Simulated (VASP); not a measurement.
## ZnF2: single point with PBEsol

The system is ZnF2.

```
Zn F
1.0
     5.01572    0.00000    0.00000
     0.00000    3.05789    0.00000
     0.00000    0.00000    5.93874
Zn F
4 8
Direct
  0.25395 0.25000 0.11521
  0.74605 0.75000 0.88479
  0.24605 0.75000 0.61521
  0.75395 0.25000 0.38479
  0.85341 0.25000 0.07222
  0.14659 0.75000 0.92778
  0.64659 0.75000 0.57222
  0.35341 0.25000 0.42778
  0.47681 0.25000 0.82976
  0.52319 0.75000 0.17024
  0.02319 0.75000 0.32976
  0.97681 0.25000 0.67024
```

| Property | Result |
| --- | --- |
| Program | VASP 6.6.1 |
| Task | single point |
| Functional | PBEsol |
| Potentials or basis | VASP PAW PBE potentials, release 64 (Zn, F) |
| Cutoff | 520 eV |
| k mesh | 6 × 9 × 5 |
| Occupations | gaussian, width 0.01 eV |
| Spin | no spin polarisation |

```json
{
  "Pressure": "57.1 GPa",
  "Largest force": "0.056 eV/Å",
  "Band gap on the k mesh": "4.72 eV (least direct gap 4.74 eV)"
}
```

Forces on the atoms (eV/Å):
```
Zn  -0.015  0.000  0.027
Zn   0.015  0.000 -0.027
Zn   0.015  0.000  0.027
Zn  -0.015  0.000 -0.027
F    0.008  0.000 -0.009
F   -0.008  0.000  0.009
F   -0.008  0.000 -0.009
F    0.008  0.000  0.009
F   -0.019  0.000 -0.052
F    0.019  0.000  0.052
F    0.019  0.000 -0.052
F   -0.019  0.000  0.052
```

Stress tensor (GPa, compression positive):
```
56.78  0.00  0.00
 0.00 57.03  0.00
 0.00  0.00 57.37
```

Levels at points of the mesh, in eV from the valence-band top:
| k point | band 50 | band 51 | band 52 | band 53 | band 54 | band 55 |
| --- | --- | --- | --- | --- | --- | --- |
| (0.00, 0.00, 0.00) | -0.29 | -0.28 | -0.01 | 4.72 | 8.33 | 9.76 |
| (0.50, 0.00, 0.00) | -0.40 | -0.30 | -0.30 | 7.22 | 7.22 | 9.15 |

Wall time 6.4 min on 1 thread of Intel(R) Xeon(R) Platinum 8488C (Sapphire Rapids) (shared host), peak memory 0.36 GiB.

Caveat: the cell stands under pressure; the PAW data sets were made with another functional, which shifts forces and pressure a little; an odd mesh through Γ misses points on the zone boundary, where band edges can lie.
